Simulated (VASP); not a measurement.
# LiMg3 in VASP: single point with LDA

Aim: the single point of LiMg3 with LDA.

Everything below comes from runs of VASP 6.6.1. Logs are shortened: lines on timing, memory, paths and dates and some standing lists are left out, and cuts for length are marked.

### 1 The cell of the first run

The cell holds a slab with vacuum, 8 atoms: a = 4.866 Å, b = 4.866 Å, c = 23.219 Å, α = 90.00°, β = 90.00°, γ = 90.00°.

### 2 Single point, LDA

File INCAR:

```
PREC = Accurate
ENCUT = 650
EDIFF = 1E-6
ISMEAR = 0
SIGMA = 0.1
LREAL = False
LASPH = True
NELM = 120
ALGO = Normal
ISIF = 2
LWAVE = False
LCHARG = True
LDIPOL = True
IDIPOL = 3
DIPOL = 0.5 0.5 0.284
LELF = True
LVHAR = True
LVACPOTAV = True
NBANDS = 19
GGA_COMPAT = False
NELMDL = -8
```

File KPOINTS:

```
regular mesh
0
Gamma
  6 6 1
```

File POSCAR:

```
LiMg3
1.0
    4.8660176781      0.0000000000      0.0000000000
    0.0000000000      4.8660176781      0.0000000000
    0.0000000000      0.0000000000     23.2191483141
Mg Li
6 2
Direct
    0.5000000000      0.0000000000      0.1722716073
    0.0000000000      0.5000000000      0.1722716073
    0.5000000000      0.5000000000      0.2463654985
    0.0000000000      0.5000000000      0.3211712586
    0.5000000000      0.0000000000      0.3211712586
    0.0000000000      0.0000000000      0.3956393742
    0.0000000000      0.0000000000      0.2463654985
    0.5000000000      0.5000000000      0.3970493745
```

Potentials or basis: VASP PAW LDA potentials, release 64 (Mg, Li_sv).

Command:

```
cat potpaw_LDA.64/Mg/POTCAR potpaw_LDA.64/Li_sv/POTCAR > POTCAR
mpirun -np 1 vasp_std > vasp.out
```

OUTCAR:

```text
PREC = Accurate
   ENCUT = 650
   EDIFF = 1E-6
   ISMEAR = 0
   LREAL = False
   LASPH = True
   NELM = 120
   ISIF = 2
   NELMDL = -8

 ion  position               nearest neighbor table
   1  0.500  0.000  0.172-   3 2.98   7 2.98   3 2.98   7 2.98   2 3.44   2 3.44   2 3.44   2 3.44
                             5 3.46
   2  0.000  0.500  0.172-   3 2.98   7 2.98   7 2.98   3 2.98   1 3.44   1 3.44   1 3.44   1 3.44
                             4 3.46
   3  0.500  0.500  0.246-   1 2.98   2 2.98   1 2.98   2 2.98   4 2.99   5 2.99   5 2.99   4 2.99

   4  0.000  0.500  0.321-   6 2.98   6 2.98   7 2.99   3 2.99   7 2.99   3 2.99   8 3.00   8 3.00
                             5 3.44   5 3.44   5 3.44   5 3.44   2 3.46
   5  0.500  0.000  0.321-   6 2.98   6 2.98   7 2.99   3 2.99   3 2.99   7 2.99   8 3.00   8 3.00
                             4 3.44   4 3.44   4 3.44   4 3.44   1 3.46
   6  0.000  0.000  0.396-   4 2.98   5 2.98   4 2.98   5 2.98
   7  0.000  0.000  0.246-   1 2.98   2 2.98   2 2.98   1 2.98   4 2.99   4 2.99   5 2.99   5 2.99

   8  0.500  0.500  0.397-   4 3.00   5 3.00   5 3.00   4 3.00

  LATTYP: Found a simple tetragonal cell.
 ALAT       =     4.8660176781
 C/A-ratio  =     4.7716941964

  Lattice vectors:

 A1 = (   4.8660176781,   0.0000000000,   0.0000000000)
 A2 = (   0.0000000000,   4.8660176781,   0.0000000000)
 A3 = (   0.0000000000,   0.0000000000,  23.2191483141)

Analysis of symmetry for initial positions (statically):
=====================================================================
 Subroutine PRICEL returns:
 Original cell was already a primitive cell.

 Routine SETGRP: Setting up the symmetry group for a
 simple tetragonal supercell.

 Subroutine GETGRP returns: Found  8 space group operations
 (whereof  8 operations were pure point group operations)
 out of a pool of 16 trial point group operations.

The static configuration has the point symmetry C_4v.

Analysis of symmetry for dynamics (positions and initial velocities):
=====================================================================
 Subroutine PRICEL returns:
 Original cell was already a primitive cell.

 Routine SETGRP: Setting up the symmetry group for a
 simple tetragonal supercell.

 Subroutine GETGRP returns: Found  8 space group operations
 (whereof  8 operations were pure point group operations)
 out of a pool of 16 trial point group operations.

The dynamic configuration has the point symmetry C_4v.

 Subroutine INISYM returns: Found  8 space group operations
 (whereof  8 operations are pure point group operations),
 and found     1 'primitive' translations

[... 107 lines left out ...]
   EFERMI_NEDOS =   21; number of points for ismear=-14 and -15
   IALGO  =     38    algorithm
   IMIX   =      4    mixing-type and parameters
     AMIX     =   0.40;   BMIX     =  1.00
     AMIX_MAG =   1.60;   BMIX_MAG =  1.00
  volume/ion in A,a.u.               =      68.72       463.77
  Fermi-wavevector in a.u.,A,eV,Ry     =   0.523722  0.989692  3.731875  0.274285
  Thomas-Fermi vector in A             =   1.543137
   LORBIT       =      0    0 simple, 1 ext, 2 COOP (PROOUT), +10 PAW based schemes
   GGA     = CA    functional components
   LHFCALC =     F    Hartree Fock is set to
   AEXX    =    0.0000 exact exchange contribution
   IVDW    =     0    specifies the selected vdW correction
   LEPSILON=     F    determine dielectric tensor
   LRPA    =     F    only Hartree local field effects (RPA)
 non-spin polarized calculation
 Gauss-broadening in eV      SIGMA  =   0.10
  energy-cutoff  :      650.00
  volume of cell :      549.79
 maximum number of plane-waves:     20748
   NGX = 21   NGY = 21   NGZ = 97

 dipolmoment           0.000000      0.000000      0.000927 electrons x Angstroem

 number of electron      17.9999994 magnetization

 dipolmoment           0.000000      0.000000     -0.020193 electrons x Angstroem

 Free energy of the ion-electron system (eV)
  ---------------------------------------------------
  ext. energy  EPLUGINS =         0.00000000
  ---------------------------------------------------
  free energy    TOTEN  =       -12.87060171 eV

  energy without entropy =      -12.85367894  energy(sigma->0) =      -12.86214032

 E-fermi :  -1.6011     XC(G=0):  -3.4659

 val. band max:       -1.6953583799   @ k =   0.1667   0.0000   0.0000
 cond. band min:      -1.5764426231   @ k =   0.3333   0.0000   0.0000
 fundamental gap:      0.1189157568
 Fermi energy:        -1.6011023120

 k-point     1 :       0.0000    0.0000    0.0000
  band No.  band energies     occupation
      1     -47.8524      2.00000
      2     -47.0208      2.00000
      3      -7.6704      2.00000
      4      -6.2016      2.00000
      5      -3.9756      2.00000
      6      -2.2254      2.00000
[... 197 lines left out ...]
      6      -4.3639      2.00000
[... 11 lines left out ...]
     18       1.4934      0.00000
     19       3.0054      0.00000

------------------------ aborting loop because EDIFF is reached ----------------------------------------

  FORCE on cell =-STRESS in cart. coord.  units (eV):
  Direction    XX          YY          ZZ          XY          YZ          ZX
  --------------------------------------------------------------------------------------
  -------------------------------------------------------------------------------------
  Total       -2.8768507     -2.8768507     -0.2402917      0.0000000      0.0000000      0.0000000
  in kB       -8.3836716     -8.3836716     -0.7002541      0.0000000      0.0000000      0.0000000
  external PRESSURE =      -5.8225324 kB  Pullay stress =       0.0000000 kB

 VOLUME and BASIS-vectors are now :
 -----------------------------------------------------------------------------
  energy-cutoff  :      650.00
  volume of cell :      549.79
      direct lattice vectors                 reciprocal lattice vectors
     4.866017678  0.000000000  0.000000000     0.205506857  0.000000000  0.000000000
     0.000000000  4.866017678  0.000000000     0.000000000  0.205506857  0.000000000
     0.000000000  0.000000000 23.219148314     0.000000000  0.000000000  0.043067902

 POSITION                                       TOTAL-FORCE (eV/Angst)
 -----------------------------------------------------------------------------------
      2.43301      0.00000      4.00000         0.000000      0.000000      0.050016
      0.00000      2.43301      4.00000         0.000000      0.000000      0.050016
      2.43301      2.43301      5.72040         0.000000      0.000000      0.017356
      0.00000      2.43301      7.45732         0.000000     -0.000000     -0.003064
      2.43301      0.00000      7.45732        -0.000000      0.000000     -0.003064
      0.00000      0.00000      9.18641         0.000000     -0.000000     -0.003722
      0.00000      0.00000      5.72040         0.000000      0.000000     -0.107178
      2.43301      2.43301      9.21915         0.000000     -0.000000     -0.000360
 -----------------------------------------------------------------------------------
    total drift:                                0.000000      0.000000     -0.000433

  FREE ENERGIE OF THE ION-ELECTRON SYSTEM (eV)
  ---------------------------------------------------
  free  energy   TOTEN  =       -12.8706017087 eV

  energy  without entropy=      -12.8536789358  energy(sigma->0) =      -12.86214032

 vacuum level on the upper side and lower side of the slab         1.782         1.937
```

Wall time 4.5 min (1 thread of Intel Xeon 8481C, shared host); peak memory 0.52 GiB.

What came out:

```yaml
Free_energy: -12.8706 eV
Largest_force: 0.107 eV/Å
Band_gap_on_the_k_mesh: zero (bands 9 and 10 overlap by 1.92 eV)
```

Forces on the atoms (eV/Å):
```
Mg   0.000  0.000  0.050
Mg   0.000  0.000  0.050
Mg   0.000  0.000  0.017
Mg   0.000  0.000 -0.003
Mg   0.000  0.000 -0.003
Mg   0.000  0.000 -0.004
Li   0.000  0.000 -0.107
Li   0.000  0.000  0.000
```

Levels at points of the mesh, in eV from the Fermi level:
| k point | band 5 | band 6 | band 7 | band 8 | band 9 | band 10 | band 11 | band 12 | band 13 | band 14 |
| --- | --- | --- | --- | --- | --- | --- | --- | --- | --- | --- |
| (0.00, 0.00, 0.00) | -2.37 | -0.62 | -0.62 | -0.29 | 0.12 | 0.85 | 0.85 | 1.02 | 1.63 | 1.93 |
| (0.50, 0.00, 0.00) | -3.12 | -2.92 | -0.97 | -0.68 | 0.79 | 0.88 | 1.02 | 1.15 | 1.86 | 2.28 |
| (0.50, 0.50, 0.00) | -3.21 | -2.76 | -1.72 | -1.72 | -1.30 | -1.13 | 0.39 | 0.39 | 0.59 | 1.53 |

The gap in the log of VASP goes by the Fermi energy; the results here count the filled bands.